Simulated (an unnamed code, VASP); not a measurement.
WS2 in VASP and in the unnamed code

```
W S
1.0
     1.59886    0.92310    6.08973
    -1.59886    0.92310    6.08973
     0.00000   -1.84621    6.08973
W S
1 2
Direct
  0.00000 0.00000 0.00000
  0.24779 0.24779 0.24779
  0.75221 0.75221 0.75221
```

Alike in both runs: task single point; functional r2SCAN; dispersion rVV10; k mesh 10 × 10 × 10; occupations fermi-dirac, width 0.03 eV; no spin polarisation.

```csv
,VASP,unnamed code
version,VASP 6.6.1,unnamed code
potentials or method,"VASP PAW PBE potentials, release 64 (W_sv, S)","plane waves, PAW"
plane-wave cutoff (eV),520,500
valence electrons in the cell,26,26
```

```tsv
	VASP	unnamed code	unnamed code less VASP
pressure (GPa)	0.3	0.0	-0.32
traceless stress, the component that is largest in VASP (GPa)	0.08	0.18	+0.093
rms of the force components (eV/Å)	0.003	0.010	+0.0076
```

VASP's potentials were made for PBE, not for r2SCAN. Atom by atom the forces differ by 0.013 eV/Å (rms over components).

Spin-orbit coupling is off throughout.

Run times:

|  | VASP | unnamed code |
| --- | --- | --- |
| wall time | not given | 33 s |
| run on | 1 core | 2 threads |
| processor | Intel Xeon 6975P-C (Granite Rapids) | Intel Xeon at 2.5 GHz (Skylake/Cascade Lake) |
| launch command | `mpirun -np 1 vasp_std > vasp.out` | `dft run input.yaml --threads 2 --pin off --max-ram 2211MiB --backend cpu --events-out ev --progress --plain --runs-dir out` |

Each time is that of a single run on a host shared with other jobs, which can slow it. A time includes anything else that the run computed. The unnamed code was a development build.
